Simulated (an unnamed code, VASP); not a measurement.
**Two plane-wave programs on Re**

INCAR

```
ALGO     = Normal         # electronic algorithm
EDIFF    = 1E-6           # SCF threshold, eV
ENCUT    = 520            # plane-wave cutoff, eV
GGA      = PS             # functional
ISIF     = 2              # what is computed and relaxed
ISMEAR   = 0              # smearing method
LASPH    = T              # aspherical terms in the spheres
LCHARG   = F              # write CHGCAR
LREAL    = F              # projectors in reciprocal space
LWAVE    = F              # write WAVECAR
NBANDS   = 18             # bands
NELM     = 100            # most SCF steps
PREC     = Accurate       # precision mode
SIGMA    = 0.1            # smearing width, eV
```

Contents of KPOINTS:

```
k-points
0
Gamma
  18 18 18
```

File POSCAR:

```
Re
1.0
    1.3998244294      0.8081890112      6.3736586101
   -1.3998244294      0.8081890112      6.3736586101
    0.0000000000     -1.6163780223      6.3736586101
Re
3
Direct
    0.0000000000      0.0000000000      0.0000000000
    0.2185171655      0.2185171655      0.2185171655
    0.7814828345      0.7814828345      0.7814828345
```

Input for the unnamed code:

```yaml
crystal:
  lattice:
    - [1.3998244294, 0.8081890112, 6.3736586101]
    - [-1.3998244294, 0.8081890112, 6.3736586101]
    - [0.0, -1.6163780223, 6.3736586101]
  atoms:
    - { symbol: Re, position: [0.0, 0.0, 0.0] }
    - { symbol: Re, position: [0.2185171655, 0.2185171655, 0.2185171655] }
    - { symbol: Re, position: [0.7814828345, 0.7814828345, 0.7814828345] }
basis:
  ecutwfc: 420
kpoints:
  mp_grid: { grid: [18, 18, 18] }
hamiltonian:
  xc: pbesol
scf:
  occupations: { method: gaussian, width: 0.1 }
output:
  forces: true
  stress: true
  eigenvalues: true
```

Alike in both runs: task single point; functional PBEsol; k mesh 18 × 18 × 18; occupations gaussian, width 0.1 eV; no spin polarisation.

|  | VASP | unnamed code |
| --- | --- | --- |
| version | VASP 6.6.1 | unnamed code |
| potentials or method | VASP PAW PBE potentials, release 64 (Re) | scalar-relativistic, plane waves, PAW |
| plane-wave cutoff (eV) | 520 | 420 |
| valence electrons in the cell | 21 | 45 |

The unnamed code gave:

- gap on the k mesh at the Fermi level (eV): none
- pressure (GPa): 7.4
- traceless stress, the component that is largest in VASP (GPa): 19.81
- rms of the force components (eV/Å): 1.074

Task: Which values does VASP return?

Result: gap on the k mesh at the Fermi level (eV): none; pressure (GPa): 7.6; traceless stress, the component that is largest in VASP (GPa): 19.57; rms of the force components (eV/Å): 1.058.

VASP's potentials were made for PBE, not for PBEsol. Atom by atom the forces differ by 0.016 eV/Å (rms over components). A gap of «none» marks a metal or a gap that the smearing closes. VASP's potentials hold 21 valence electrons a cell and the unnamed code's 45, so a difference there can come from the potentials and not from the codes.

Spin-orbit coupling is off throughout.

How long it took:

|  | unnamed code | VASP |
| --- | --- | --- |
| wall time | 70 s | not given |
| run on | 1 thread | 1 core |
| processor | not recorded | Intel Xeon Platinum 8375C (Ice Lake) |
| launch command | `dft run input.yaml --threads 1 --pin off --max-ram 1331MiB --backend cpu --events-out ev --progress --plain --runs-dir out` | `mpirun -np 1 vasp_std > vasp.out` |

Each time is that of a single run on a host shared with other jobs, which can slow it. A run may also have computed things that aren't shown. The unnamed code was a development build. These times show the scale of the cost.
